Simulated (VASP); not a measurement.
# MoS2: single point with PBE

MoS2, a slab with vacuum:

```
Mo S
1.0
     3.21377    0.00000    0.00000
    -1.60688    2.78320    0.00000
     0.00000    0.00000   30.10281
Mo S
1 2
Direct
  0.00000 0.00000 0.29898
  0.33333 0.66667 0.35066
  0.66667 0.33333 0.24729
```

```yaml
Program: VASP 6.6.1
Task: single point
Functional: PBE
Potentials_or_basis: VASP PAW PBE potentials, release 64 (Mo_sv, S)
Cutoff: 400 eV
k_mesh: 6 × 6 × 1
Occupations: gaussian, width 0.001 eV
Spin: no spin polarisation
```

The largest force is 0.226 eV/Å and the band gap on the k mesh is zero (bands 13 and 14 overlap by 0.85 eV).

Forces on the atoms (eV/Å):
```
Mo   0.000  0.000  0.000
S    0.000  0.000  0.226
S    0.000  0.000 -0.226
```

Levels at points of the mesh, in eV from the Fermi level:
```tsv
k point	band 10	band 11	band 12	band 13	band 14	band 15	band 16	band 17
(0.00, 0.00, 0.00)	-2.62	-0.75	-0.75	-0.53	-0.09	-0.09	3.47	3.47
(0.50, 0.00, 0.00)	-3.88	-2.59	-1.76	-1.44	1.16	1.94	3.66	4.52
```

Run time: 2.1 min on 1 thread of Intel Xeon 8259CL (shared host), peak memory 0.28 GiB.

Caveat: the k points lie up to 0.38 Å⁻¹ apart, too coarse for converged energies and pressures of a metal.
